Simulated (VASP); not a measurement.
# LaGe2Os2 (P1) in VASP: single point with PBE

Aim: the single point of LaGe2Os2 with PBE.

All numbers are computed with VASP 6.6.1; they aren't measurements. Logs are shortened: lines on timing, memory, paths and dates and some standing lists are left out, and cuts for length are marked.

### 1 The cell of the first run

The typed cell holds 5 atoms: a = 4.185 Å, b = 4.137 Å, c = 5.895 Å, α = 69.36°, β = 66.67°, γ = 88.68°.

### 2 Single point, PBE

The input, POSCAR:

```
LaGe2Os2
1.0
    0.0479340000      4.1841550000     -0.0812910000
    4.1364360000      0.0479340000      0.0163590000
    2.0725900000      2.2134210000     -5.0547860000
Os Ge La
2 2 1
Direct
    0.7594290000      0.2143460000      0.4997120000
    0.1795260000      0.7516540000      0.5141620000
    0.3618400000      0.3722590000      0.3235530000
    0.5799720000      0.6251230000      0.8030100000
    0.0546130000      0.0332870000      0.9692290000
```

The input, INCAR.step1:

```
SYSTEM = LaGe2Os2
ALGO = Normal ; EDIFF = 1E-6
ENCUT = 520 ; GGA = PE
ISIF = 2 ; ISMEAR = -1
LASPH = .True. ; LCHARG = .True.
LMAXMIX = 6 ; LREAL = .False.
LWAVE = .False. ; NBANDS = 36
NELM = 100 ; PREC = Accurate
SIGMA = 0.1
```

The input, KPOINTS.step1:

```
Automatic mesh
0
Gamma
  5 5 4
  0.5 0 0
```

The input, INCAR.step2:

```
SYSTEM = LaGe2Os2
ALGO = Normal ; EDIFF = 1E-6
ENCUT = 520 ; GGA = PE
ICHARG = 11 ; ISIF = 2
ISMEAR = -5 ; LASPH = .True.
LCHARG = .False. ; LMAXMIX = 6
LORBIT = 10 ; LREAL = .False.
LWAVE = .False. ; NBANDS = 36
NEDOS = 2001 ; NELM = 100
PREC = Accurate ; SIGMA = 0.1
```

The input, KPOINTS.step2:

```
k-points
0
Gamma
  8 8 6
  0 0 0
```

Potentials or basis: VASP PAW PBE potentials, release 64 (Os, Ge_d, La).

On the command line:

```console
> cat potpaw_PBE.64/Os/POTCAR potpaw_PBE.64/Ge_d/POTCAR potpaw_PBE.64/La/POTCAR > POTCAR
> cp INCAR.step1 INCAR
> cp KPOINTS.step1 KPOINTS
> mpirun -np 1 vasp_std > vasp.out
> cp INCAR.step2 INCAR
> cp KPOINTS.step2 KPOINTS
> mpirun -np 1 vasp_std > vasp.out
```

OUTCAR:

```text
SYSTEM = LaGe2Os2
   EDIFF = 1E-6
   ENCUT = 520
   GGA = PE
   ICHARG = 11
   ISIF = 2
   ISMEAR = -5
   LASPH = .True.
   LORBIT = 10
   LREAL = .False.
   NELM = 100
   PREC = Accurate

 ion  position               nearest neighbor table
   1  0.759  0.214  0.500-   3 2.26   3 2.32   4 2.38   2 2.57   4 2.77   2 2.91   5 3.02   2 3.08
                             5 3.23   2 3.25   5 3.31   5 3.53
   2  0.180  0.752  0.514-   3 2.19   4 2.35   3 2.41   1 2.57   4 2.75   1 2.91   1 3.08   5 3.10
                             5 3.14   1 3.25   5 3.26
   3  0.362  0.372  0.324-   2 2.19   1 2.26   1 2.32   2 2.41   4 2.63   5 3.25
   4  0.580  0.625  0.803-   2 2.35   1 2.38   3 2.63   2 2.75   1 2.77   5 2.82   5 2.94   5 3.24
                             5 3.26
   5  0.055  0.033  0.969-   4 2.82   4 2.94   1 3.02   2 3.10   2 3.14   1 3.23   4 3.24   3 3.25
                             2 3.26   4 3.26   1 3.31   1 3.53

  LATTYP: Found a triclinic cell.
 ALAT       =     4.1367460724
 B/A-ratio  =     1.4387600753
 C/A-ratio  =     1.3827351515
 COS(alpha) =     0.0133510276
 COS(beta)  =     0.3465021434
 COS(gamma) =     0.7111880368

  Lattice vectors:

 A1 = (  -4.1364360000,  -0.0479340000,  -0.0163590000)
 A2 = (  -4.1843700000,  -4.2320890000,   0.0649320000)
 A3 = (  -2.0246560000,   1.9707340000,   4.9734950000)

Analysis of symmetry for initial positions (statically):
=====================================================================
 Subroutine PRICEL returns:
 Original cell was already a primitive cell.

 Routine SETGRP: Setting up the symmetry group for a
 triclinic supercell.

 Subroutine GETGRP returns: Found  1 space group operations
 (whereof  1 operations were pure point group operations)
 out of a pool of  2 trial point group operations.

The static configuration has the point symmetry C_1 .

Analysis of symmetry for dynamics (positions and initial velocities):
=====================================================================
 Subroutine PRICEL returns:
 Original cell was already a primitive cell.

 Routine SETGRP: Setting up the symmetry group for a
 triclinic supercell.

 Subroutine GETGRP returns: Found  1 space group operations
 (whereof  1 operations were pure point group operations)
 out of a pool of  2 trial point group operations.

The dynamic configuration has the point symmetry C_1 .

 Subroutine INISYM returns: Found  1 space group operations
 (whereof  1 operations are pure point group operations),
 and found     1 'primitive' translations

----------------------------------------------------------------------------------------

[... 116 lines left out ...]
   EFERMI_NEDOS =   21; number of points for ismear=-14 and -15
   IALGO  =     38    algorithm
   IMIX   =      4    mixing-type and parameters
     AMIX     =   0.40;   BMIX     =  1.00
     AMIX_MAG =   1.60;   BMIX_MAG =  1.00
  volume/ion in A,a.u.               =      17.38       117.26
  Fermi-wavevector in a.u.,A,eV,Ry     =   1.405700  2.656387 26.884992  1.975991
  Thomas-Fermi vector in A             =   2.528134
   LORBIT       =     10    0 simple, 1 ext, 2 COOP (PROOUT), +10 PAW based schemes
   GGA     = PE    functional components
   LHFCALC =     F    Hartree Fock is set to
   AEXX    =    0.0000 exact exchange contribution
   IVDW    =     0    specifies the selected vdW correction
   LEPSILON=     F    determine dielectric tensor
   LRPA    =     F    only Hartree local field effects (RPA)
 non-spin polarized calculation
 Fermi weights with tetrahedron method with Bloechl corrections
  energy-cutoff  :      520.00
  volume of cell :       86.88
 maximum number of plane-waves:      2359

 number of electron      54.9999993 magnetization

 Free energy of the ion-electron system (eV)
  ---------------------------------------------------
  ext. energy  EPLUGINS =         0.00000000
  ---------------------------------------------------
  free energy    TOTEN  =       -35.76271109 eV

  energy without entropy =      -35.76271109  energy(sigma->0) =      -35.76271109

 E-fermi :   9.2983     XC(G=0): -12.2705

 val. band max:        9.4351591513   @ k =  -0.0000  -0.0000   0.5000
 cond. band min:       9.2751616697   @ k =  -0.1250   0.1250   0.0000
 fundamental gap:     -0.1599974816
 Fermi energy:         9.2983157190

 k-point     1 :       0.0000    0.0000    0.0000
  band No.  band energies     occupation
      1     -22.6136      2.00000
      2     -15.1191      2.00000
      3     -15.0953      2.00000
      4     -15.0709      2.00000
      5     -15.0563      2.00000
      6     -15.0364      2.00000
[... 925 lines left out ...]
     35      12.3320      0.00000
     36      12.3939      0.00000

 [... further k-points ...]

------------------------ aborting loop because EDIFF is reached ----------------------------------------

  FORCE on cell =-STRESS in cart. coord.  units (eV):
  Direction    XX          YY          ZZ          XY          YZ          ZX
  --------------------------------------------------------------------------------------
  -------------------------------------------------------------------------------------
  Total       18.9443632     18.1718097     13.2554679     -4.0765756      4.3324436     -0.4071515
  in kB      349.3662227    335.1190247    244.4533345    -75.1789758     79.8976157     -7.5085658
  external PRESSURE =     309.6461940 kB  Pullay stress =       0.0000000 kB

 VOLUME and BASIS-vectors are now :
 -----------------------------------------------------------------------------
  energy-cutoff  :      520.00
  volume of cell :       86.88
      direct lattice vectors                 reciprocal lattice vectors
     0.047934000  4.184155000 -0.081291000    -0.003205709  0.241058850  0.104241921
     4.136436000  0.047934000  0.016359000     0.241373920 -0.000849619  0.098597370
     2.072590000  2.213421000 -5.054786000     0.000832722 -0.003879455 -0.199189634

 POSITION                                       TOTAL-FORCE (eV/Angst)
 -----------------------------------------------------------------------------------
      1.95873      4.29392     -2.58417         2.431738     -0.503549     -1.810715
      4.18342      1.92525     -2.60128         1.931057      2.824916     -1.615920
      2.22776      2.24800     -1.65882        -2.509190      0.097750      5.001230
      4.27789      4.23406     -4.09596        -2.109739     -0.608002      0.488433
      2.14912      2.37542     -4.90314         0.256134     -1.811114     -2.063029
 -----------------------------------------------------------------------------------
    total drift:                                0.000807      0.004025      0.010392

  FREE ENERGIE OF THE ION-ELECTRON SYSTEM (eV)
  ---------------------------------------------------
  free  energy   TOTEN  =       -35.7627110923 eV

  energy  without entropy=      -35.7627110923  energy(sigma->0) =      -35.76271109

 total charge

# of ion       s       p       d       f       tot
--------------------------------------------------
    1        0.655   0.647   6.342   0.000   7.645
    2        0.659   0.658   6.349   0.000   7.665
    3        1.145   1.526  10.228   0.000  12.899
    4        1.145   1.380  10.104   0.000  12.629
    5        2.033   5.648   0.846   0.194   8.720
--------------------------------------------------
tot          5.637   9.859  33.869   0.194  49.558
```

OSZICAR.step1:

```text
N       E                     dE             d eps       ncg     rms          rms(c)
DAV:   1     0.532563597088E+03    0.53256E+03   -0.23135E+04  4272   0.342E+03
DAV:   2     0.921386562582E+02   -0.44042E+03   -0.41022E+03  3672   0.714E+02
DAV:   3    -0.197061456181E+02   -0.11184E+03   -0.10335E+03  3912   0.232E+02
DAV:   4    -0.364521664180E+02   -0.16746E+02   -0.15669E+02  6200   0.832E+01
DAV:   5    -0.376080730124E+02   -0.11559E+01   -0.11390E+01  6168   0.215E+01    0.252E+01
DAV:   6    -0.365588442864E+02    0.10492E+01   -0.17583E+01  6040   0.240E+01    0.882E+00
DAV:   7    -0.359391160026E+02    0.61973E+00   -0.57378E+00  5872   0.149E+01    0.849E+00
DAV:   8    -0.358319087511E+02    0.10721E+00   -0.64387E-01  5712   0.543E+00    0.121E+00
DAV:   9    -0.358102789226E+02    0.21630E-01   -0.19968E-01  6144   0.390E+00    0.542E-01
DAV:  10    -0.358101956684E+02    0.83254E-04   -0.24586E-02  5232   0.126E+00    0.403E-01
DAV:  11    -0.358099128331E+02    0.28284E-03   -0.82992E-03  6304   0.794E-01    0.121E-01
DAV:  12    -0.358098574614E+02    0.55372E-04   -0.11454E-03  6120   0.323E-01    0.896E-02
DAV:  13    -0.358098334220E+02    0.24039E-04   -0.23545E-04  6500   0.121E-01    0.223E-02
DAV:  14    -0.358098326251E+02    0.79684E-06   -0.22561E-05  5864   0.787E-02    0.826E-03
DAV:  15    -0.358098324491E+02    0.17598E-06   -0.20121E-06  3608   0.201E-02
   1 F= -.35809832E+02 E0= -.35766388E+02  d E =-.868883E-01
```

Wall time 5.1 min (1 thread of Intel Xeon 6975P-C (Granite Rapids), shared host); peak memory 0.71 GiB.

Results:

```yaml
Valence_electrons_inside_the_program's_atomic_spheres: Os 7.64, 7.67; Ge 12.90, 12.63; La 8.72
```

Levels at points of the mesh, in eV from the Fermi level:
| k point | band 25 | band 26 | band 27 | band 28 | band 29 | band 30 | band 31 | band 32 |
| --- | --- | --- | --- | --- | --- | --- | --- | --- |
| (0.00, 0.00, 0.00) | -1.31 | -0.78 | -0.34 | 0.04 | 0.84 | 1.26 | 1.90 | 2.33 |
| (0.50, 0.00, 0.00) | -1.94 | -1.39 | -1.04 | -0.37 | 0.33 | 1.80 | 2.68 | 3.03 |
| (0.00, 0.50, 0.00) | -2.06 | -1.40 | -1.04 | -0.37 | 0.55 | 2.03 | 2.40 | 2.94 |
| (0.50, 0.50, 0.00) | -1.79 | -1.15 | -0.41 | -0.15 | 0.21 | 1.88 | 2.19 | 2.62 |
| (0.00, 0.00, 0.50) | -0.49 | 0.14 | 0.77 | 1.01 | 1.40 | 2.16 | 2.51 | 2.69 |
| (0.50, 0.00, 0.50) | -2.00 | -1.24 | -1.06 | -0.39 | 0.82 | 2.03 | 2.32 | 2.56 |
| (0.00, 0.50, 0.50) | -2.07 | -1.18 | -1.01 | -0.55 | 0.75 | 2.14 | 2.20 | 2.61 |
| (0.50, 0.50, 0.50) | -1.76 | -0.88 | -0.55 | -0.32 | 0.48 | 1.51 | 2.44 | 2.65 |

Caveat: spin-orbit coupling is left out, which moves the levels of the heavy elements.
